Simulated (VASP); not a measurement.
# ZnS (F-43m) in VASP: single point with PBE

Aim: the single point of ZnS with PBE.

Program: VASP 6.6.1. These are calculated values, not measurements. Logs are shortened: lines on timing, memory, paths and dates and some standing lists are left out, and cuts for length are marked.

## Step 1: The cell of the first run

It takes space group F-43m (No. 216, cubic). Conventional cell: a = 5.442 Å, b = 5.442 Å, c = 5.442 Å, α = 90.00°, β = 90.00°, γ = 90.00°. Zn (site symmetry -43m) has 4 S at 2.36 Å within 3.1 Å. S (site symmetry -43m) has 4 Zn at 2.36 Å within 3.1 Å.

## Step 2: Single point, PBE

File INCAR:

```
SYSTEM = ZnS
PREC = Accurate
ENCUT = 520
EDIFF = 1E-7
ISMEAR = 0
SIGMA = 0.01
LREAL = Auto
LASPH = .TRUE.
NELM = 80
ALGO = Normal
ISIF = 2
LWAVE = .FALSE.
LCHARG = .TRUE.
GGA = PE
LELF = .TRUE.
LVHAR = .TRUE.
NBANDS = 276
LUSENCCL = .FALSE.
```

File KPOINTS:

```
regular mesh
0
G
  2 2 2
  0 0 0
```

File POSCAR:

```
ZnS
1.0
    8.1634631417      0.0000000000      8.1634631417
    8.1634631417      8.1634631417      0.0000000000
    0.0000000000      8.1634631417      8.1634631417
Zn S
27 27
Direct
    0.3333333333      0.3333333333      0.0000000000
    0.3333333333      0.6666666667      0.0000000000
    0.3333333333      0.0000000000      0.0000000000
    0.6666666667      0.3333333333      0.0000000000
    0.6666666667      0.6666666667      0.0000000000
    0.6666666667      0.0000000000      0.0000000000
    0.0000000000      0.3333333333      0.0000000000
    0.0000000000      0.6666666667      0.0000000000
    0.0000000000      0.0000000000      0.0000000000
    0.3333333333      0.3333333333      0.3333333333
    0.3333333333      0.6666666667      0.3333333333
    0.3333333333      0.0000000000      0.3333333333
    0.6666666667      0.3333333333      0.3333333333
    0.6666666667      0.6666666667      0.3333333333
    0.6666666667      0.0000000000      0.3333333333
    0.0000000000      0.3333333333      0.3333333333
    0.0000000000      0.6666666667      0.3333333333
    0.0000000000      0.0000000000      0.3333333333
    0.3333333333      0.3333333333      0.6666666667
    0.3333333333      0.6666666667      0.6666666667
    0.3333333333      0.0000000000      0.6666666667
    0.6666666667      0.3333333333      0.6666666667
    0.6666666667      0.6666666667      0.6666666667
    0.6666666667      0.0000000000      0.6666666667
    0.0000000000      0.3333333333      0.6666666667
    0.0000000000      0.6666666667      0.6666666667
    0.0000000000      0.0000000000      0.6666666667
    0.2500000000      0.2500000000      0.2500000000
    0.2500000000      0.5833333333      0.2500000000
    0.2500000000      0.9166666667      0.2500000000
    0.5833333333      0.2500000000      0.2500000000
    0.5833333333      0.5833333333      0.2500000000
    0.5833333333      0.9166666667      0.2500000000
    0.9166666667      0.2500000000      0.2500000000
    0.9166666667      0.5833333333      0.2500000000
    0.9166666667      0.9166666667      0.2500000000
    0.2500000000      0.2500000000      0.5833333333
    0.2500000000      0.5833333333      0.5833333333
    0.2500000000      0.9166666667      0.5833333333
    0.5833333333      0.2500000000      0.5833333333
    0.5833333333      0.5833333333      0.5833333333
    0.5833333333      0.9166666667      0.5833333333
    0.9166666667      0.2500000000      0.5833333333
    0.9166666667      0.5833333333      0.5833333333
    0.9166666667      0.9166666667      0.5833333333
    0.2500000000      0.2500000000      0.9166666667
    0.2500000000      0.5833333333      0.9166666667
    0.2500000000      0.9166666667      0.9166666667
    0.5833333333      0.2500000000      0.9166666667
    0.5833333333      0.5833333333      0.9166666667
    0.5833333333      0.9166666667      0.9166666667
    0.9166666667      0.2500000000      0.9166666667
    0.9166666667      0.5833333333      0.9166666667
    0.9166666667      0.9166666667      0.9166666667
```

Potentials or basis: VASP PAW PBE potentials, release 64 (Zn, S).

Command:

```sh
cat potpaw_PBE.64/Zn/POTCAR potpaw_PBE.64/S/POTCAR > POTCAR
mpirun -np 1 vasp_std > vasp.out
```

OUTCAR:

```text
SYSTEM = ZnS
   PREC = Accurate
   ENCUT = 520
   EDIFF = 1E-7
   ISMEAR = 0
   LREAL = Auto
   LASPH = .TRUE.
   NELM = 80
   ISIF = 2
   GGA = PE

 ion  position               nearest neighbor table
   1  0.333  0.333  0.000-  46 2.36  28 2.36  47 2.36  49 2.36
   2  0.333  0.667  0.000-  29 2.36  47 2.36  48 2.36  50 2.36
   3  0.333  0.000  0.000-  48 2.36  46 2.36  30 2.36  51 2.36
   4  0.667  0.333  0.000-  31 2.36  49 2.36  50 2.36  52 2.36
   5  0.667  0.667  0.000-  32 2.36  51 2.36  53 2.36  50 2.36
   6  0.667  0.000  0.000-  33 2.36  49 2.36  51 2.36  54 2.36
[... 54 lines left out ...]
 A1 = (   8.1634631417,   0.0000000000,   8.1634631417)
 A2 = (   8.1634631417,   8.1634631417,   0.0000000000)
 A3 = (   0.0000000000,   8.1634631417,   8.1634631417)

Analysis of symmetry for initial positions (statically):
=====================================================================
 Subroutine PRICEL returns following result:

  LATTYP: Found a face centered cubic cell.
 ALAT       =     5.4423087606

  Lattice vectors:

 A1 = (   2.7211543803,   0.0000000000,   2.7211543803)
 A2 = (   2.7211543803,   2.7211543803,   0.0000000000)
 A3 = (   0.0000000000,   2.7211543803,   2.7211543803)

  27 primitive cells build up your supercell.

 Routine SETGRP: Setting up the symmetry group for a
 face centered cubic supercell.

 Subroutine GETGRP returns: Found 24 space group operations
 (whereof 24 operations were pure point group operations)
 out of a pool of 48 trial point group operations.

The static configuration has the point symmetry T_d .

Analysis of symmetry for dynamics (positions and initial velocities):
=====================================================================
 Subroutine PRICEL returns following result:

  LATTYP: Found a face centered cubic cell.
 ALAT       =     5.4423087606

  Lattice vectors:

 A1 = (   2.7211543803,   0.0000000000,   2.7211543803)
 A2 = (   2.7211543803,   2.7211543803,   0.0000000000)
 A3 = (   0.0000000000,   2.7211543803,   2.7211543803)

  27 primitive cells build up your supercell.

 Routine SETGRP: Setting up the symmetry group for a
 face centered cubic supercell.

 Subroutine GETGRP returns: Found 24 space group operations
 (whereof 24 operations were pure point group operations)
 out of a pool of 48 trial point group operations.

The dynamic configuration has the point symmetry T_d .

 Subroutine INISYM returns: Found 24 space group operations
 (whereof 24 operations are pure point group operations),
 and found    27 'primitive' translations

[... 80 lines left out ...]
   POTIM  = 0.5000    time-step for ionic-motion
   TEBEG  =    0.0;   TEEND  =   0.0 temperature during run
   PSTRESS=    0.0 pullay stress
   NELECT =     486.0000    total number of electrons
   NUPDOWN=      -1.0000    fix difference up-down
   EMIN   =  10.00;   EMAX   =-10.00  energy-range for DOS
   EFERMI =   0.00;   METHOD = LEGACY
   ISMEAR =     0;   SIGMA  =   0.01  broadening in eV -4-tet -1-fermi 0-gaus
   EFERMI_NEDOS =   21; number of points for ismear=-14 and -15
   IALGO  =     38    algorithm
   IMIX   =      4    mixing-type and parameters
     AMIX     =   0.40;   BMIX     =  1.00
     AMIX_MAG =   1.60;   BMIX_MAG =  1.00
  volume/ion in A,a.u.               =      20.15       135.97
  Fermi-wavevector in a.u.,A,eV,Ry     =   1.251418  2.364838 21.307372  1.566048
  Thomas-Fermi vector in A             =   2.385367
   LORBIT       =      0    0 simple, 1 ext, 2 COOP (PROOUT), +10 PAW based schemes
   GGA     = PE    functional components
   LHFCALC =     F    Hartree Fock is set to
   AEXX    =    0.0000 exact exchange contribution
   IVDW    =     0    specifies the selected vdW correction
   LEPSILON=     F    determine dielectric tensor
   LRPA    =     F    only Hartree local field effects (RPA)
 non-spin polarized calculation
 Gauss-broadening in eV      SIGMA  =   0.01
  energy-cutoff  :      520.00
  volume of cell :     1088.06
 maximum number of plane-waves:     29363
 NGX is ok and might be reduce to    90

 number of electron     486.0000228 magnetization

 Free energy of the ion-electron system (eV)
  ---------------------------------------------------
  ext. energy  EPLUGINS =         0.00000000
  ---------------------------------------------------
  free energy    TOTEN  =      -184.96001822 eV

  energy without entropy =     -184.96001822  energy(sigma->0) =     -184.96001822

 E-fermi :   1.9597     XC(G=0):  -9.5296

 val. band max:        1.9138162168   @ k =   0.0000   0.0000   0.0000
 cond. band min:       3.9351418951   @ k =   0.0000   0.0000   0.0000
 fundamental gap:      2.0213256783
 Fermi energy:         1.9596741937

 k-point     1 :       0.0000    0.0000    0.0000
  band No.  band energies     occupation
      1     -11.0812      2.00000
      2     -10.4459      2.00000
      3     -10.4459      2.00000
      4     -10.4459      2.00000
      5     -10.4459      2.00000
      6     -10.4459      2.00000
[... 763 lines left out ...]
    254       6.1592      0.00000
    255       6.1592      0.00000
 [bands above 255 left out]

------------------------ aborting loop because EDIFF is reached ----------------------------------------

  FORCE on cell =-STRESS in cart. coord.  units (eV):
  Direction    XX          YY          ZZ          XY          YZ          ZX
  --------------------------------------------------------------------------------------
  -------------------------------------------------------------------------------------
  Total        1.3276724      1.3276724      1.3276724      0.0000000      0.0000000      0.0000000
  in kB        1.9550065      1.9550065      1.9550065      0.0000000      0.0000000      0.0000000
  external PRESSURE =       1.9550065 kB  Pullay stress =       0.0000000 kB

 VOLUME and BASIS-vectors are now :
 -----------------------------------------------------------------------------
  energy-cutoff  :      520.00
  volume of cell :     1088.06
      direct lattice vectors                 reciprocal lattice vectors
     8.163463142  0.000000000  8.163463142     0.061248516 -0.061248516  0.061248516
     8.163463142  8.163463142  0.000000000     0.061248516  0.061248516 -0.061248516
     0.000000000  8.163463142  8.163463142    -0.061248516  0.061248516  0.061248516

 POSITION                                       TOTAL-FORCE (eV/Angst)
 -----------------------------------------------------------------------------------
      5.44231      2.72115      2.72115         0.000000      0.000000     -0.000000
      8.16346      5.44231      2.72115        -0.000000      0.000000     -0.000000
      2.72115      0.00000      2.72115         0.000000      0.000000     -0.000000
      8.16346      2.72115      5.44231         0.000000      0.000000     -0.000000
     10.88462      5.44231      5.44231         0.000000      0.000000     -0.000000
      5.44231      0.00000      5.44231         0.000000      0.000000     -0.000000
[... 46 lines left out ...]
     12.24519     12.24519     14.96635        -0.000000     -0.000000     -0.000000
     14.96635     14.96635     14.96635        -0.000000     -0.000000      0.000000
 -----------------------------------------------------------------------------------
    total drift:                                0.000007      0.000004      0.000004

  FREE ENERGIE OF THE ION-ELECTRON SYSTEM (eV)
  ---------------------------------------------------
  free  energy   TOTEN  =      -184.9600182235 eV

  energy  without entropy=     -184.9600182235  energy(sigma->0) =     -184.96001822
```

Run time: 5.1 min. Hardware: 1 × NVIDIA H100 80GB with 1 thread of Intel Xeon Platinum 8481C at 2.70GHz (Sapphire Rapids), shared host; peak memory 2.2 GiB.

What came out:

| Property | Result |
| --- | --- |
| Free energy | -184.9600 eV |
| Pressure | 0.2 GPa |
| Band gap on the k mesh | 2.02 eV |
